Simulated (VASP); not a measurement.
Wanted: the native input for a VASP 6.6.1 run.

```
Task                   : relaxation of cell and atoms
Functional             : LDA
Potentials or basis    : VASP PAW LDA potentials, release 64 (C_h)
Cutoff                 : 1300 eV
k mesh                 : 21 × 21 × 6
Occupations            : gaussian, width 0.1 eV
Spin                   : no spin polarisation
Dipole correction      : no
Further INCAR settings : ALGO = Normal; EDIFF = 1e-07; IBRION = 2; EDIFFG = -0.005; NSW = 70; ISIF = 3
```

The structure of C lies in POSCAR:

```
C
1.0
    2.4649740423      0.0000000000      0.0000000000
   -1.2324870212      2.1347301403      0.0000000000
    0.0000000000      0.0000000000      6.7441727653
C
4
Direct
    0.0000000000      0.0000000000      0.2500000000
    0.0000000000      0.0000000000      0.7500000000
    0.3333333333      0.6666666667      0.2500000000
    0.6666666667      0.3333333333      0.7500000000
```

The input as run:

INCAR

```
  PREC = Accurate
  ENCUT = 1300
  EDIFF = 1E-7
  ISMEAR = 0
  SIGMA = 0.1
  LREAL = F
  LASPH = T
  NELM = 120
  ALGO = Normal
  ISIF = 3
  LWAVE = F
  LCHARG = F
  IBRION = 2
  NSW = 70
  EDIFFG = -0.005
  GGA_COMPAT = F
  NELMIN = 4
```

KPOINTS

```
Automatic mesh
0
Gamma
  21 21 6
```

Potentials or basis: VASP PAW LDA potentials, release 64 (C_h).

Launch:

```bash
$ cat potpaw_LDA.64/C_h/POTCAR > POTCAR
$ mpirun -np 1 vasp_std > vasp.out
```

Results of the run:

```json
{"Relaxed volume": "8.57 Å³/atom", "Relaxed cell": "a = 2.446 Å, b = 2.446 Å, c = 6.612 Å, α = 90.00°, β = 90.00°, γ = 120.00°", "Space group after relaxing (to 0.1 Å)": "P6_3/mmc (No. 194)", "Energy gained by relaxing": "4.3 meV/atom", "Ionic steps": "15", "Pressure after relaxing": "0.0 GPa", "Band gap on the k mesh": "zero (bands 8 and 9 overlap by 0.03 eV)"}
```

It took 33 min on 1 thread of Intel(R) Xeon(R) Platinum 8259CL CPU @ 2.50GHz (Skylake/Cascade Lake), with other jobs on the host, peak memory 0.4 GiB.
